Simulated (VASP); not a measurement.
# AlCo3 (P1) in VASP: further runs, part 2 of 2

VASP 6.6.1. The steps go on from the part before.

## Step 5: Single point, PBEsol, collinear spin, ferromagnetic start

INCAR reads:

```
  PREC = Accurate
  ENCUT = 520
  EDIFF = 1E-7
  ISMEAR = 0
  SIGMA = 0.1
  LREAL = F
  LASPH = T
  NELM = 150
  ALGO = Normal
  ISIF = 2
  LWAVE = F
  LCHARG = F
  ISPIN = 2
  MAGMOM = 0 1.39 1.45 1.55
  LORBIT = 11
  LMAXMIX = 4
  GGA = PS
  NBANDS = 27
```

KPOINTS reads:

```
Automatic mesh
0
Gamma
  6 6 6
```

POSCAR reads:

```
AlCo3
1.0
    3.5306648621      0.0354608029     -0.0128368645
    0.0354608029      3.6012750498      0.0127344655
   -0.0128368645      0.0127344655      3.6204086631
Al Co
1 3
Direct
   -0.0262908855     -0.0314992968     -0.0037122741
    0.5496456595      0.4859655544      0.0276331464
    0.5156815340      0.0161405166      0.5063097176
    0.0071225384      0.4888999803      0.5075289657
```

Potentials or basis: VASP PAW PBE potentials, release 64 (Al, Co).

Started as:

```
cat potpaw_PBE.64/Al/POTCAR potpaw_PBE.64/Co/POTCAR > POTCAR
mpirun -np 1 vasp_std > vasp.out
```

OUTCAR:

```text
PREC = Accurate
   ENCUT = 520
   EDIFF = 1E-7
   ISMEAR = 0
   LREAL = F
   LASPH = T
   NELM = 150
   ISIF = 2
   ISPIN = 2
   LORBIT = 11
   GGA = PS

 ion  position               nearest neighbor table
   1  0.974  0.969  0.996-   2 2.32   2 2.37   3 2.39   3 2.47   4 2.48   4 2.52   4 2.57   3 2.63
                             4 2.65   2 2.65   3 2.66   2 2.79
   2  0.550  0.486  0.028-   1 2.32   4 2.36   1 2.37   3 2.42   4 2.49   3 2.55   3 2.59   4 2.60
                             1 2.65   3 2.68   4 2.68   1 2.79
   3  0.516  0.016  0.506-   1 2.39   2 2.42   4 2.45   4 2.46   1 2.47   4 2.55   2 2.55   2 2.59
                             1 2.63   4 2.64   1 2.66   2 2.68
   4  0.007  0.489  0.508-   2 2.36   3 2.45   3 2.46   1 2.48   2 2.49   1 2.52   3 2.55   1 2.57
                             2 2.60   3 2.64   1 2.65   2 2.68

  LATTYP: Found a triclinic cell.
 ALAT       =     3.6014721461
 B/A-ratio  =     1.4229121790
 C/A-ratio  =     1.7351339696
 COS(alpha) =     0.0007591519
 COS(beta)  =     0.5834884061
 COS(gamma) =     0.7077422832

  Lattice vectors:

 A1 = (   0.0354608029,   3.6012750498,   0.0127344655)
 A2 = (   0.0226239384,   3.6140095153,   3.6331431286)
 A3 = (   3.5789625295,   3.6240013872,  -3.6205110621)

Analysis of symmetry for initial positions (statically):
=====================================================================
 Subroutine PRICEL returns:
 Original cell was already a primitive cell.

 Routine SETGRP: Setting up the symmetry group for a
 triclinic supercell.

 Subroutine GETGRP returns: Found  1 space group operations
 (whereof  1 operations were pure point group operations)
 out of a pool of  2 trial point group operations.

The static configuration has the point symmetry C_1 .

Analysis of symmetry for dynamics (positions and initial velocities):
=====================================================================
 Subroutine PRICEL returns:
 Original cell was already a primitive cell.

 Routine SETGRP: Setting up the symmetry group for a
 triclinic supercell.
[... 173 lines left out ...]

 val. band max:        9.8092961936   @ k =   0.3333   0.3333   0.1667
 cond. band min:       9.8101147916   @ k =   0.1667   0.3333   0.3333
 fundamental gap:      0.0008185979
 Fermi energy:         9.8093691687

 spin component 1

 k-point     1 :       0.0000    0.0000    0.0000
  band No.  band energies     occupation
      1      -0.1033      1.00000
      2       4.8457      1.00000
      3       5.7281      1.00000
      4       5.7978      1.00000
      5       6.0595      1.00000
      6       6.0882      1.00000
[... 709 lines left out ...]
     26      22.1306      0.00000
     27      24.0096      0.00000

 [... further k-points ...]

 spin component 2

 k-point     1 :       0.0000    0.0000    0.0000
  band No.  band energies     occupation
      1      -0.0733      1.00000
      2       5.7891      1.00000
      3       6.6084      1.00000
      4       6.6326      1.00000
      5       7.0683      1.00000
      6       7.0846      1.00000
[... 709 lines left out ...]
     26      22.3362      0.00000
     27      24.2337      0.00000

 [... further k-points ...]

------------------------ aborting loop because EDIFF is reached ----------------------------------------

  FORCE on cell =-STRESS in cart. coord.  units (eV):
  Direction    XX          YY          ZZ          XY          YZ          ZX
  --------------------------------------------------------------------------------------
  -------------------------------------------------------------------------------------
  Total       -1.7780195     -1.1273744     -1.7419848     -0.0899557     -0.2578907      0.2942232
  in kB      -61.8914675    -39.2430211    -60.6371265     -3.1312864     -8.9769749     10.2416809
  external PRESSURE =     -53.9238717 kB  Pullay stress =       0.0000000 kB

 VOLUME and BASIS-vectors are now :
 -----------------------------------------------------------------------------
  energy-cutoff  :      520.00
  volume of cell :       46.03
      direct lattice vectors                 reciprocal lattice vectors
     3.530664862  0.035460803 -0.012836864     0.283264511 -0.002792817  0.001014193
     0.035460803  3.601275050  0.012734466    -0.002792817  0.277710418 -0.000986724
    -0.012836864  0.012734466  3.620408663     0.001014193 -0.000986724  0.276218979

 POSITION                                       TOTAL-FORCE (eV/Angst)
 -----------------------------------------------------------------------------------
      3.45940      3.53505      3.60680         1.816977      0.472286      0.265844
      1.95749      1.76994      0.09918        -1.482302     -0.040419     -0.281295
      1.81477      0.08286      1.82663        -0.755872     -0.334423     -0.039391
      0.03597      1.76738      1.84360         0.421197     -0.097444      0.054842
 -----------------------------------------------------------------------------------
    total drift:                                0.000036     -0.000346     -0.000184

  FREE ENERGIE OF THE ION-ELECTRON SYSTEM (eV)
  ---------------------------------------------------
  free  energy   TOTEN  =       -27.6948540555 eV

  energy  without entropy=      -27.6610595775  energy(sigma->0) =      -27.67795682

 total charge

# of ion       s       p       d       tot
------------------------------------------
    1        0.415   0.419   0.000   0.833
    2        0.481   0.514   7.350   8.345
    3        0.473   0.504   7.326   8.303
    4        0.476   0.510   7.304   8.290
--------------------------------------------------
tot          1.844   1.947  21.981  25.772

 magnetization (x)

# of ion       s       p       d       tot
------------------------------------------
    1       -0.003  -0.037   0.000  -0.040
    2       -0.003  -0.010   1.247   1.234
    3       -0.003  -0.008   1.298   1.287
    4       -0.002  -0.007   1.383   1.373
--------------------------------------------------
tot         -0.012  -0.063   3.928   3.854
```

stdout:

```text
POSCAR found type information on POSCAR AlCo
 POSCAR found :  2 types and       4 ions
 scaLAPACK will be used
 -----------------------------------------------------------------------------
|                                                                             |
|                                                                             |
|     You enforced a specific xc type in the INCAR file but a different       |
|     I HOPE YOU KNOW WHAT YOU ARE DOING!                                     |
|                                                                             |
 -----------------------------------------------------------------------------

 LDA part: xc-table for (Slater+PW92), standard interpolation
 POSCAR, INCAR and KPOINTS ok, starting setup
 FFT: planning ... GRIDC
 FFT: planning ... GRID_SOFT
 FFT: planning ... GRID
 WAVECAR not read
 entering main loop
```

It took 3.3 min on 1 thread of AMD EPYC 9R45 (Zen 5), shared host; peak memory 0.28 GiB.

Results:

```
Free energy                                           : -27.6949 eV
Pressure                                              : -5.4 GPa
Largest force                                         : 1.896 eV/Å
Net moment                                            : 3.78 μB per cell
Site moments                                          : Al -0.04; Co +1.23, +1.29, +1.37 μB
Valence electrons inside the program's atomic spheres : Al 0.83; Co 8.35, 8.30, 8.29
```

Forces on the atoms (eV/Å):
```
Al   1.817  0.472  0.266
Co  -1.482 -0.040 -0.281
Co  -0.756 -0.334 -0.039
Co   0.421 -0.097  0.055
```

Stress tensor (GPa, compression positive):
```
-6.19 -0.31  1.02
-0.31 -3.92 -0.90
 1.02 -0.90 -6.06
```

Caveat: the cell stands under tension; the PAW data sets were made with another functional, which shifts forces and pressure a little.

## Step 6: Overview

```tsv
k mesh	gap on the mesh (eV)	pressure (GPa)	moment (μB)	largest force (eV/Å)
1 × 1 × 1	-	6.8	6.00	2.37
2 × 2 × 2	none	-10.6	1.74	1.98
4 × 4 × 4	none	-5.5	3.74	1.89
6 × 6 × 6	none	-5.4	3.78	1.90
```

Alike in all rows: task single point; level PBEsol; potentials or basis VASP PAW PBE potentials, release 64 (Al, Co); spin collinear, ferromagnetic start; cell as given; cutoff (eV) 520; smearing gaussian 0.1 eV.

Caveats: some runs use coarse meshes; the PAW data sets were made with another functional, which shifts forces and pressure a little; the cell stands under tension (at least some runs).

Absolute energies hang on the potentials; compare differences alone.

The gap in the log of VASP goes by the Fermi energy; the results here count the filled bands.